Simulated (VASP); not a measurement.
Set up this calculation in VASP 6.6.1, as the native input.

| Property | Result |
| --- | --- |
| Task | single point |
| Functional | r2SCAN |
| Potentials or basis | VASP PAW PBE potentials, release 64 (Ge_d) |
| Cutoff | 550 eV |
| k mesh | 10 × 10 × 10 |
| Occupations | gaussian, width 0.6 eV |
| Spin | no spin polarisation |
| Dipole correction | no |
| Further INCAR settings | ALGO = Normal; EDIFF = 1e-06; NBANDS = 21 |

Ge:

```
Ge
1.0
     0.00000    2.83601    2.83601
     2.83601    0.00000    2.83601
     2.83601    2.83601    0.00000
Ge
2
Direct
  0.50000 0.50000 0.50000
  0.75000 0.75000 0.75000
```

The input as run:

POSCAR

```
Ge
1.0
    0.0000000000      2.8360149687      2.8360149687
    2.8360149687      0.0000000000      2.8360149687
    2.8360149687      2.8360149687      0.0000000000
Ge
2
Direct
    0.5000000000      0.5000000000      0.5000000000
    0.7500000000      0.7500000000      0.7500000000
```

INCAR.step1

```
PREC = Accurate
ENCUT = 550
ISMEAR = 0
SIGMA = 0.6
LREAL = False
LASPH = True
NELM = 120
NBANDS = 21
GGA = PE
ALGO = Normal
EDIFF = 1E-5
LWAVE = True
LCHARG = False
GGA_COMPAT = False
```

INCAR.step2

```
PREC = Accurate
ENCUT = 550
EDIFF = 1E-6
ISMEAR = 0
SIGMA = 0.6
LREAL = False
LASPH = True
NELM = 120
ALGO = Normal
ISIF = 2
LWAVE = False
LCHARG = False
METAGGA = R2SCAN
LMIXTAU = True
NBANDS = 21
ISTART = 1
GGA_COMPAT = False
```

KPOINTS

```
Automatic mesh
0
Gamma
  10 10 10
```

Potentials or basis: VASP PAW PBE potentials, release 64 (Ge_d).

The run is started by

```sh
$ cat potpaw_PBE.64/Ge_d/POTCAR > POTCAR
$ cp INCAR.step1 INCAR
$ mpirun -np 1 vasp_std > vasp.out
$ cp INCAR.step2 INCAR
$ mpirun -np 1 vasp_std > vasp.out
```

It gave:

```
Pressure               : 0.4 GPa
Band gap on the k mesh : 0.33 eV
```

Caveat: so wide a smearing shifts energies and pressures; the PAW data sets were made with another functional, which shifts forces and pressure a little.

Wall time 78 s on 1 thread of Intel(R) Xeon(R) Processor (Emerald Rapids) (shared host), peak memory 0.2 GiB.
